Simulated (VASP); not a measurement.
Input of a VASP 6.6.1 run:

The input INCAR:

```
PREC = Accurate ; ENCUT = 400
EDIFF = 1E-8 ; ISMEAR = -1
SIGMA = 0.05 ; LREAL = F
LASPH = T ; NELM = 120
ALGO = Normal ; ISIF = 2
LWAVE = F ; LCHARG = F
GGA = PS ; IVDW = 13
LEFG = T ; NBANDS = 18
GGA_COMPAT = F
```

The input KPOINTS:

```
Automatic mesh
0
Gamma
  10 10 10
```

File POSCAR:

```
Au
1.0
    0.0000000000      3.0386725701      3.0386725701
    3.0386725701      0.0000000000      3.0386725701
    3.0386725701      3.0386725701      0.0000000000
Au
2
Direct
    0.0000000000      0.0000000000      0.0000000000
    0.2500000000      0.2500000000      0.2500000000
```

Potentials or basis: VASP PAW PBE potentials, release 64 (Au).

Launch:

```bash
$ cat potpaw_PBE.64/Au/POTCAR > POTCAR
$ mpirun -np 1 vasp_std > vasp.out
```

**Question.** Predict the dispersion energy per atom.

**Answer.** -0.249 eV.

**Question.** Predict the pressure.

**Answer.** -3.1 GPa.

**Question.** Estimate the band gap on the k mesh.

**Answer.** Zero (bands 11 and 12 overlap by 0.63 eV).

Caveat: the cell stands under tension; the PAW data sets were made with another functional, which shifts forces and pressure a little; spin-orbit coupling is left out, which moves the levels of the heavy elements.

The VASP run behind this (2 atoms in its input) needed 47 s on one MPI rank of Intel Xeon 8259CL. The host was shared with other jobs, which can slow a run.
